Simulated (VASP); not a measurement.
CsK3, 4 atoms in the cell. The typed cell holds 4 atoms: a = 7.844 Å, b = 7.844 Å, c = 7.844 Å, α = 60.00°, β = 60.00°, γ = 60.00°. 

```yaml
Program: VASP 6.6.1
Task: single point
Functional: r2SCAN
Potentials_or_basis: VASP PAW PBE potentials, release 64 (K_sv, Cs_sv)
Cutoff: 550 eV
k_mesh: 3 × 3 × 3
Occupations: gaussian, width 0.05 eV
Spin: no spin polarisation
Dipole_correction: no
Further_INCAR_settings: ALGO = Normal; EDIFF = 1e-06; NBANDS = 26
```

Potentials or basis: VASP PAW PBE potentials, release 64 (K_sv, Cs_sv).

Command:

```bash
$ cat potpaw_PBE.64/K_sv/POTCAR potpaw_PBE.64/Cs_sv/POTCAR > POTCAR
$ cp INCAR.step1 INCAR
$ mpirun -np 1 vasp_std > vasp.out
$ cp INCAR.step2 INCAR
$ mpirun -np 1 vasp_std > vasp.out
```

Hardware: 1 thread of Intel(R) Xeon(R) 6975P-C (Granite Rapids), with other jobs on the host.

**Question.** How long does it take, and how much memory?

**Answer.** It took 5.7 min on 1 thread of Intel(R) Xeon(R) 6975P-C (Granite Rapids), on a shared host, peak memory 0.58 GiB. Counts: k points 14.
